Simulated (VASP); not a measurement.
Set up this calculation in VASP 6.6.1, as the native input.

* Task: relaxation of cell and atoms
* Functional: PBE
* Potentials or basis: VASP PAW PBE potentials, release 64 (Te)
* Cutoff: 600 eV
* k mesh: 6 × 6 × 12
* Occupations: gaussian, width 0.1 eV
* Spin: no spin polarisation
* Dipole correction: no
* Further INCAR settings: ALGO = Normal; EDIFF = 1e-06; IBRION = 2; EDIFFG = -0.01; NSW = 100; ISIF = 3

The structure of Te lies in POSCAR:

```
Te
1.0
    8.5726322633      0.0000000000      0.0000000000
   -4.2863161316      7.4241173173      0.0000000000
    0.0000000000      0.0000000000      3.2989795570
Te
6
Direct
    0.2082561227      0.4165122454      0.0000000000
    0.5834877546      0.7917438773      0.0000000000
    0.2082561227      0.7917438773      0.0000000000
    0.7917438773      0.5834877546      0.0000000000
    0.4165122454      0.2082561227      0.0000000000
    0.7917438773      0.2082561227      0.0000000000
```

The cell was generated, and may not be a known phase.

These files were run (other wordings do the same):

INCAR

```
PREC = Accurate
ENCUT = 600
EDIFF = 1E-6
ISMEAR = 0
SIGMA = 0.1
LREAL = F
LASPH = T
NELM = 60
ALGO = Normal
ISIF = 3
LWAVE = F
LCHARG = F
GGA = PE
IBRION = 2
NSW = 100
EDIFFG = -0.01
```

KPOINTS

```
Automatic mesh
0
Gamma
  6 6 12
```

Potentials or basis: VASP PAW PBE potentials, release 64 (Te).

The run is started by

```console
$ cat potpaw_PBE.64/Te/POTCAR > POTCAR
$ mpirun -np 1 vasp_std > vasp.out
```

It gave:

- Relaxed volume: 35.19 Å³/atom
- Relaxed cell: a = 8.796 Å, b = 8.796 Å, c = 3.150 Å, α = 90.00°, β = 90.00°, γ = 120.00°
- Space group after relaxing (to 0.1 Å): P6/mmm (No. 191)
- Energy gained by relaxing: 29.3 meV/atom
- Ionic steps: 12
- Pressure after relaxing: 0.0 GPa
- Largest force after relaxing: 0.005 eV/Å
- Band gap on the k mesh: zero (bands 18 and 19 overlap by 3.65 eV)

Caveat: spin-orbit coupling is left out, which moves the levels of the heavy elements.

Wall time 48 min on 1 thread of Intel Xeon 8259CL, on a shared host, peak memory 0.53 GiB.
